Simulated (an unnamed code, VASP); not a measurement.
NaHF2 in VASP and in the unnamed code

Contents of POSCAR:

```
NaHF2
1.0
    5.2376797400      0.0000000000      0.0000000000
    4.0281201700      3.3477688700      0.0000000000
    4.0281201700      1.4553759400      3.0148672200
Na F H
1 2 1
Direct
    0.0000000000      0.0000000000      0.0000000000
    0.4167000000      0.4167000000      0.4167000000
    0.5833000000      0.5833000000      0.5833000000
    0.5000000000      0.5000000000      0.5000000000
```

INCAR.step1

```
SYSTEM = NaHF2
  ALGO = Normal
  EDIFF = 1E-4
  ENCUT = 520
  GGA = PE
  ISMEAR = 0
  LASPH = .True.
  LCHARG = .False.
  LREAL = .False.
  LWAVE = .True.
  NBANDS = 19
  NELM = 60
  PREC = Accurate
  SIGMA = 0.191
```

Contents of INCAR.step2:

```
SYSTEM = NaHF2
  ALGO = Normal
  EDIFF = 1E-7
  ENCUT = 520
  ISIF = 2
  ISMEAR = 0
  ISTART = 1
  LASPH = .True.
  LCHARG = .False.
  LMIXTAU = .True.
  LREAL = .False.
  LWAVE = .False.
  METAGGA = R2SCAN
  NBANDS = 19
  NELM = 60
  PREC = Accurate
  SIGMA = 0.191
```

KPOINTS

```
k-points
0
Gamma
  8 8 8
  0 0 0
```

Input for the unnamed code:

```yaml
crystal:
  lattice:
    - [5.23767974, 0.0, 0.0]
    - [4.02812017, 3.34776887, 0.0]
    - [4.02812017, 1.45537594, 3.01486722]
  atoms:
    - { symbol: Na, position: [0.0, 0.0, 0.0] }
    - { symbol: F, position: [0.4167, 0.4167, 0.4167] }
    - { symbol: F, position: [0.5833, 0.5833, 0.5833] }
    - { symbol: H, position: [0.5, 0.5, 0.5] }
  symmetry: { tolerance: 0.0003 }
kpoints:
  mp_grid: { grid: [8, 8, 8], shift: [0, 0, 0] }
  band_path:
    path:
      - [0.0, 0.0, 0.0]
      - [-0.5, -0.5, -0.5]
      - [-0.5, -0.19699532, -0.80300468]
      - [-0.19699532, 0.19699532, -0.5]
      - [0.0, 0.0, -0.5]
      - [0.0, 0.0, 0.0]
      - [0.0, 0.34849766, -0.34849766]
      - [-0.34849766, 0.0, -0.65150234]
      - [-0.5, 0.0, -0.5]
      - [0.0, 0.0, 0.0]
    npoints: 6
magnetization:
  spin_polarized: false
scf:
  occupations: { method: gaussian, width: 0.191 }
  lower_state_search: "off"
  max_iter: 200
hamiltonian:
  pseudopotentials: { kind: paw }
  xc: r2scan
basis:
  ecutwfc: 500
  fft_grid_basis: typed
output:
  forces: true
  stress: true
  eigenvalues: true
  bader: true
  populations: true
  elf: true
  write_potential: true
  volumetric_format: npy
  dos:
    e_range: [-12, 8]
    de: 0.05
    projected: { site_lists: { F: [F], H: [H], Na: [Na] } }
checkpoint:
  read: saved_state
```

Alike in both runs: task single point; functional r2SCAN; k mesh 8 × 8 × 8; occupations gaussian, width 0.191 eV; no spin polarisation.

|  | VASP | unnamed code |
| --- | --- | --- |
| version | VASP 6.6.1 | unnamed code |
| potentials or method | VASP PAW PBE potentials, release 64 (Na_pv, F, H) | PAW plane waves |
| plane-wave cutoff (eV) | 520 | 500 |
| valence electrons in the cell | 22 | 24 |

|  | VASP | unnamed code | unnamed code less VASP |
| --- | --- | --- | --- |
| gap on the k mesh at the Fermi level (eV) | 7.33 | 7.32 | -0.001 |
| pressure (GPa) | -6.5 | -6.3 | +0.24 |
| traceless stress, the component that is largest in VASP (GPa) | -5.31 | -5.67 | -0.362 |
| rms of the force components (eV/Å) | 0.480 | 0.517 | +0.0364 |

VASP's potentials were made for PBE, not for r2SCAN. Atom by atom the forces differ by 0.036 eV/Å (rms over components). VASP's potentials hold 22 valence electrons a cell and the unnamed code's 24, so a difference there can come from the potentials and not from the codes. The unnamed code's warnings: structure snapped to symmetry.
